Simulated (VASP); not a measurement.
# CoSi2 (I4/mmm) in VASP: further runs, part 2 of 2

VASP 6.6.1. Earlier steps stand in the parts before.

**4. Single point, PBE (uniaxial strain along c: -4.5 %, then relaxed in part)**

INCAR

```
SYSTEM = CoSi2
ALGO = Normal
EDIFF = 1E-6
ENCUT = 520
GGA = PE
ISIF = 2
ISMEAR = 0
LASPH = .True.
LCHARG = .False.
LREAL = .False.
LWAVE = .False.
NBANDS = 26
NELM = 100
PREC = Accurate
SIGMA = 0.1
```

KPOINTS

```
k-points
0
Gamma
  10 10 8
  0 0 0
```

POSCAR

```
CoSi2
1.0
    2.7266803057      2.7266803057      0.0000000000
   -2.7266803057      2.7266803057      0.0000000000
    0.0000000000      0.0000000000      5.1186836054
Co Si
2 4
Direct
    0.0000000000      0.0000000000      0.0000000000
    0.5000000000      0.5000000000      0.5000000000
    0.0000000000      0.5000000000      0.7500000000
    0.5000000000      0.0000000000      0.7500000000
    0.5000000000      0.0000000000      0.2500000000
    0.0000000000      0.5000000000      0.2500000000
```

Potentials or basis: VASP PAW PBE potentials, release 64 (Co, Si).

Run with:

```bash
$ cat potpaw_PBE.64/Co/POTCAR potpaw_PBE.64/Si/POTCAR > POTCAR
$ mpirun -np 1 vasp_std > vasp.out
```

OUTCAR:

```text
SYSTEM = CoSi2
   EDIFF = 1E-6
   ENCUT = 520
   GGA = PE
   ISIF = 2
   ISMEAR = 0
   LASPH = .True.
   LREAL = .False.
   NELM = 100
   PREC = Accurate

 ion  position               nearest neighbor table
   1  0.000  0.000  0.000-   3 2.31   4 2.31   5 2.31   6 2.31   3 2.31   6 2.31   4 2.31   5 2.31

   2  0.500  0.500  0.500-   3 2.31   4 2.31   5 2.31   6 2.31   4 2.31   5 2.31   3 2.31   6 2.31

   3  0.000  0.500  0.750-   1 2.31   2 2.31   1 2.31   2 2.31   6 2.56   6 2.56   4 2.73   4 2.73
                             4 2.73   4 2.73
   4  0.500  0.000  0.750-   1 2.31   2 2.31   2 2.31   1 2.31   5 2.56   5 2.56   3 2.73   3 2.73
                             3 2.73   3 2.73
   5  0.500  0.000  0.250-   1 2.31   2 2.31   2 2.31   1 2.31   4 2.56   4 2.56   6 2.73   6 2.73
                             6 2.73   6 2.73
   6  0.000  0.500  0.250-   1 2.31   2 2.31   1 2.31   2 2.31   3 2.56   3 2.56   5 2.73   5 2.73
                             5 2.73   5 2.73

  LATTYP: Found a simple tetragonal cell.
 ALAT       =     3.8561082686
 C/A-ratio  =     1.3274221699

  Lattice vectors:
[... 205 lines left out ...]

 val. band max:       10.1775788152   @ k =   0.2000   0.1000   0.3750
 cond. band min:      10.2031180093   @ k =   0.2000   0.0000   0.1250
 fundamental gap:      0.0255391941
 Fermi energy:        10.1858119572

 k-point     1 :       0.0000    0.0000    0.0000
  band No.  band energies     occupation
      1      -2.9963      2.00000
      2       1.7822      2.00000
      3       2.9927      2.00000
      4       3.2239      2.00000
      5       5.8989      2.00000
      6       6.2200      2.00000
[... 685 lines left out ...]
     25      15.6899      0.00000
     26      16.5318      0.00000

 [... further k-points ...]

------------------------ aborting loop because EDIFF is reached ----------------------------------------

  FORCE on cell =-STRESS in cart. coord.  units (eV):
  Direction    XX          YY          ZZ          XY          YZ          ZX
  --------------------------------------------------------------------------------------
  -------------------------------------------------------------------------------------
  Total       -0.0616445     -0.0616445      3.3353326      0.0000000      0.0000000      0.0000000
  in kB       -1.2976214     -1.2976214     70.2090351      0.0000000      0.0000000      0.0000000
  external PRESSURE =      22.5379308 kB  Pullay stress =       0.0000000 kB

 VOLUME and BASIS-vectors are now :
 -----------------------------------------------------------------------------
  energy-cutoff  :      520.00
  volume of cell :       76.11
      direct lattice vectors                 reciprocal lattice vectors
     2.726680306  2.726680306  0.000000000     0.183373166  0.183373166  0.000000000
    -2.726680306  2.726680306  0.000000000    -0.183373166  0.183373166  0.000000000
     0.000000000  0.000000000  5.118683605     0.000000000  0.000000000  0.195362729

 POSITION                                       TOTAL-FORCE (eV/Angst)
 -----------------------------------------------------------------------------------
      0.00000      0.00000      0.00000        -0.000000      0.000000     -0.000000
      0.00000      2.72668      2.55934        -0.000000     -0.000000      0.000000
     -1.36334      1.36334      3.83901        -0.000000      0.000000     -0.000000
      1.36334      1.36334      3.83901         0.000000      0.000000     -0.000000
      1.36334      1.36334      1.27967         0.000000     -0.000000     -0.000000
     -1.36334      1.36334      1.27967         0.000000      0.000000     -0.000000
 -----------------------------------------------------------------------------------
    total drift:                               -0.000000      0.000000      0.000000

  FREE ENERGIE OF THE ION-ELECTRON SYSTEM (eV)
  ---------------------------------------------------
  free  energy   TOTEN  =       -38.5225202263 eV

  energy  without entropy=      -38.5112725210  energy(sigma->0) =      -38.51689637
```

stdout:

```text
POSCAR found type information on POSCAR CoSi
 POSCAR found :  2 types and       6 ions
 scaLAPACK will be used
 LDA part: xc-table for (Slater+PW92), standard interpolation
 POSCAR, INCAR and KPOINTS ok, starting setup
 FFT: planning ... GRIDC
 FFT: planning ... GRID_SOFT
 FFT: planning ... GRID
 WAVECAR not read
 entering main loop
```

It took 97 s on 1 thread of AMD EPYC 9R45 (Zen 5), shared host; peak memory 0.27 GiB.

What came out:

- Free energy: -38.5225 eV
- Pressure: 2.3 GPa
- Band gap on the k mesh: zero (bands 17 and 18 overlap by 2.72 eV)

Caveat: the cell differs from its parent crystal (uniaxial strain along c: -4.5 %, then relaxed in part); the stress differs along the axes, from -0 to 7 GPa.

**5. Single point, PBE (uniaxial strain along c: -3.0 %, then relaxed in part)**

INCAR

```
PREC     = Accurate       # precision mode
ENCUT    = 520            # plane-wave cutoff, eV
EDIFF    = 1E-6           # SCF threshold, eV
ISMEAR   = 0              # smearing method
SIGMA    = 0.1            # smearing width, eV
LREAL    = False          # projectors in reciprocal space
LASPH    = True           # aspherical terms in the spheres
NELM     = 60             # most SCF steps
ALGO     = Normal         # electronic algorithm
ISIF     = 2              # what is computed and relaxed
LWAVE    = False          # write WAVECAR
LCHARG   = True           # write CHGCAR
GGA      = PE             # functional
LELF     = True           # ELF
LVHAR    = True         
NBANDS   = 26             # bands
```

KPOINTS

```
regular mesh
0
Gamma
  10 10 8
```

POSCAR: that of step 4 with these lines changed.

```diff
@@ -2,5 +2,5 @@
 1.0
-    2.7266803057      2.7266803057      0.0000000000
-   -2.7266803057      2.7266803057      0.0000000000
-    0.0000000000      0.0000000000      5.1186836054
+    2.7106903304      2.7106903304      0.0000000000
+   -2.7106903304      2.7106903304      0.0000000000
+    0.0000000000      0.0000000000      5.1990817772
 Co Si
```

Potentials or basis: VASP PAW PBE potentials, release 64 (Co, Si).

Run with:

```bash
$ cat potpaw_PBE.64/Co/POTCAR potpaw_PBE.64/Si/POTCAR > POTCAR
$ mpirun -np 1 vasp_std > vasp.out
```

OUTCAR:

```text
PREC = Accurate
   ENCUT = 520
   EDIFF = 1E-6
   ISMEAR = 0
   LREAL = False
   LASPH = True
   NELM = 60
   ISIF = 2
   GGA = PE

 ion  position               nearest neighbor table
   1  0.000  0.000  0.000-   3 2.32   4 2.32   5 2.32   6 2.32   3 2.32   6 2.32   4 2.32   5 2.32

   2  0.500  0.500  0.500-   3 2.32   4 2.32   5 2.32   6 2.32   4 2.32   5 2.32   3 2.32   6 2.32

   3  0.000  0.500  0.750-   1 2.32   2 2.32   1 2.32   2 2.32   6 2.60   6 2.60   4 2.71   4 2.71
                             4 2.71   4 2.71
   4  0.500  0.000  0.750-   1 2.32   2 2.32   2 2.32   1 2.32   5 2.60   5 2.60   3 2.71   3 2.71
                             3 2.71   3 2.71
   5  0.500  0.000  0.250-   1 2.32   2 2.32   2 2.32   1 2.32   4 2.60   4 2.60   6 2.71   6 2.71
                             6 2.71   6 2.71
   6  0.000  0.500  0.250-   1 2.32   2 2.32   1 2.32   2 2.32   3 2.60   3 2.60   5 2.71   5 2.71
                             5 2.71   5 2.71

  LATTYP: Found a simple tetragonal cell.
 ALAT       =     3.8334950286
 C/A-ratio  =     1.3562249953

  Lattice vectors:

 A1 = (   2.7106903304,   2.7106903304,   0.0000000000)
 A2 = (  -2.7106903304,   2.7106903304,   0.0000000000)
 A3 = (   0.0000000000,   0.0000000000,   5.1990817772)

Analysis of symmetry for initial positions (statically):
=====================================================================
 Subroutine PRICEL returns following result:

  LATTYP: Found a body centered tetragonal cell.
 ALAT       =     3.8334950286
 C/A-ratio  =     1.3562249953

  Lattice vectors:

 A1 = (   0.0000000000,  -2.7106903304,  -2.5995408886)
 A2 = (   0.0000000000,   2.7106903304,  -2.5995408886)
 A3 = (   2.7106903304,   0.0000000000,   2.5995408886)

   2 primitive cells build up your supercell.

 Routine SETGRP: Setting up the symmetry group for a
 simple tetragonal supercell.

 Subroutine GETGRP returns: Found 16 space group operations
[... 151 lines left out ...]
  volume/ion in A,a.u.               =      12.73        85.93
  Fermi-wavevector in a.u.,A,eV,Ry     =   1.249863  2.361898 21.254434  1.562157
  Thomas-Fermi vector in A             =   2.383884
   LORBIT       =      0    0 simple, 1 ext, 2 COOP (PROOUT), +10 PAW based schemes
   GGA     = PE    functional components
   LHFCALC =     F    Hartree Fock is set to
   AEXX    =    0.0000 exact exchange contribution
   IVDW    =     0    specifies the selected vdW correction
   LEPSILON=     F    determine dielectric tensor
   LRPA    =     F    only Hartree local field effects (RPA)
 non-spin polarized calculation
 Gauss-broadening in eV      SIGMA  =   0.10
  energy-cutoff  :      520.00
  volume of cell :       76.40
 maximum number of plane-waves:      2080
 NGX is ok and might be reduce to    30

 number of electron      34.0000016 magnetization

 Free energy of the ion-electron system (eV)
  ---------------------------------------------------
  ext. energy  EPLUGINS =         0.00000000
  ---------------------------------------------------
  free energy    TOTEN  =       -38.56530450 eV

  energy without entropy =      -38.55487613  energy(sigma->0) =      -38.56009031

 E-fermi :  10.1396     XC(G=0): -11.7719

 val. band max:       10.1342268903   @ k =   0.3000   0.2000   0.0000
 cond. band min:      10.1568923499   @ k =   0.2000   0.2000   0.3750
 fundamental gap:      0.0226654596
 Fermi energy:        10.1396149681

 k-point     1 :       0.0000    0.0000    0.0000
  band No.  band energies     occupation
      1      -3.0083      2.00000
      2       1.5197      2.00000
      3       2.9560      2.00000
      4       3.3651      2.00000
      5       5.9299      2.00000
      6       6.1414      2.00000
[... 685 lines left out ...]
     25      15.6623      0.00000
     26      16.4300      0.00000

 [... further k-points ...]

------------------------ aborting loop because EDIFF is reached ----------------------------------------

  FORCE on cell =-STRESS in cart. coord.  units (eV):
  Direction    XX          YY          ZZ          XY          YZ          ZX
  --------------------------------------------------------------------------------------
  -------------------------------------------------------------------------------------
  Total       -0.0522303     -0.0522303      2.0937449      0.0000000      0.0000000      0.0000000
  in kB       -1.0952589     -1.0952589     43.9053959      0.0000000      0.0000000      0.0000000
  external PRESSURE =      13.9049593 kB  Pullay stress =       0.0000000 kB

 VOLUME and BASIS-vectors are now :
 -----------------------------------------------------------------------------
  energy-cutoff  :      520.00
  volume of cell :       76.40
      direct lattice vectors                 reciprocal lattice vectors
     2.710690330  2.710690330  0.000000000     0.184454858  0.184454858  0.000000000
    -2.710690330  2.710690330  0.000000000    -0.184454858  0.184454858  0.000000000
     0.000000000  0.000000000  5.199081777     0.000000000  0.000000000  0.192341656

 POSITION                                       TOTAL-FORCE (eV/Angst)
 -----------------------------------------------------------------------------------
      0.00000      0.00000      0.00000         0.000000     -0.000000      0.000000
      0.00000      2.71069      2.59954        -0.000000      0.000000     -0.000000
     -1.35535      1.35535      3.89931        -0.000000     -0.000000     -0.000000
      1.35535      1.35535      3.89931         0.000000     -0.000000      0.000000
      1.35535      1.35535      1.29977         0.000000      0.000000      0.000000
     -1.35535      1.35535      1.29977         0.000000     -0.000000      0.000000
 -----------------------------------------------------------------------------------
    total drift:                               -0.000000      0.000000      0.000000

  FREE ENERGIE OF THE ION-ELECTRON SYSTEM (eV)
  ---------------------------------------------------
  free  energy   TOTEN  =       -38.5653044968 eV

  energy  without entropy=      -38.5548761296  energy(sigma->0) =      -38.56009031
```

OSZICAR:

```text
N       E                     dE             d eps       ncg     rms          rms(c)
DAV:   1     0.191630196880E+03    0.19163E+03   -0.14089E+04  5468   0.132E+03
DAV:   2    -0.271832850507E+02   -0.21881E+03   -0.20498E+03  5504   0.288E+02
DAV:   3    -0.409665740019E+02   -0.13783E+02   -0.13200E+02  6844   0.838E+01
DAV:   4    -0.414006257908E+02   -0.43405E+00   -0.43144E+00  6818   0.141E+01
DAV:   5    -0.414169213949E+02   -0.16296E-01   -0.16284E-01  7632   0.277E+00    0.204E+01
DAV:   6    -0.485942143261E+02   -0.71773E+01   -0.57918E+01  6772   0.127E+02    0.252E+01
DAV:   7    -0.384685921796E+02    0.10126E+02   -0.26712E+01  6626   0.104E+02    0.552E+00
DAV:   8    -0.386879979748E+02   -0.21941E+00   -0.34917E+00  6476   0.988E+00    0.353E+00
DAV:   9    -0.385666471411E+02    0.12135E+00   -0.30968E-01  6822   0.890E+00    0.867E-01
DAV:  10    -0.385658813263E+02    0.76581E-03   -0.23616E-02  7268   0.135E+00    0.383E-01
DAV:  11    -0.385652800298E+02    0.60130E-03   -0.38712E-03  7152   0.966E-01    0.102E-01
DAV:  12    -0.385653270245E+02   -0.46995E-04   -0.52460E-04  7054   0.334E-01    0.558E-02
DAV:  13    -0.385653039424E+02    0.23082E-04   -0.76189E-05  8054   0.130E-01    0.217E-02
DAV:  14    -0.385653042678E+02   -0.32542E-06   -0.11907E-05  8468   0.332E-02    0.682E-03
DAV:  15    -0.385653044968E+02   -0.22906E-06   -0.46159E-07  3340   0.570E-03
   1 F= -.38565304E+02 E0= -.38560090E+02  d E =-.104284E-01
```

stdout:

```text
POSCAR found type information on POSCAR CoSi
 POSCAR found :  2 types and       6 ions
 scaLAPACK will be used
 LDA part: xc-table for (Slater+PW92), standard interpolation
 POSCAR, INCAR and KPOINTS ok, starting setup
 FFT: planning ... GRIDC
 FFT: planning ... GRID_SOFT
 FFT: planning ... GRID
 WAVECAR not read
 entering main loop
```

Run time: 85 s. Hardware: 1 thread of AMD EPYC 9R45 (Zen 5), shared host; peak memory 0.27 GiB.

What came out:

| Property | Result |
| --- | --- |
| Free energy | -38.5653 eV |
| Pressure | 1.4 GPa |
| Band gap on the k mesh | zero (bands 17 and 18 overlap by 2.82 eV) |

Stress tensor (GPa, compression positive):
```
-0.11  0.00  0.00
 0.00 -0.11  0.00
 0.00  0.00  4.39
```

Caveat: the cell differs from its parent crystal (uniaxial strain along c: -3.0 %, then relaxed in part). Spin polarisation is off, so any magnetic state and its effect on volume and gap are missing.

**6. Summary**

| cell | gap on the mesh (eV) | pressure (GPa) |
| --- | --- | --- |
| a = 3.833, b = 3.833, c = 5.119 Å, 6 atoms | none | 4.6 |
| a = 3.818, b = 3.818, c = 5.199 Å, 6 atoms | none | 2.9 |
| a = 3.856, b = 3.856, c = 5.119 Å, 6 atoms | none | 2.3 |
| a = 3.833, b = 3.833, c = 5.199 Å, 6 atoms | none | 1.4 |

Alike in all rows: task single point; level PBE; potentials or basis VASP PAW PBE potentials, release 64 (Co, Si); no spin polarisation; k mesh 10 × 10 × 8; cutoff (eV) 520; smearing gaussian 0.1 eV.

Caveats: the stress differs along the axes, from 2 to 9 GPa (at least some runs); the stress differs along the axes, from -0 to 7 GPa (at least some runs).

Absolute energies hang on the potentials; compare differences alone.

The gap in the log of VASP goes by the Fermi energy; the results here count the filled bands.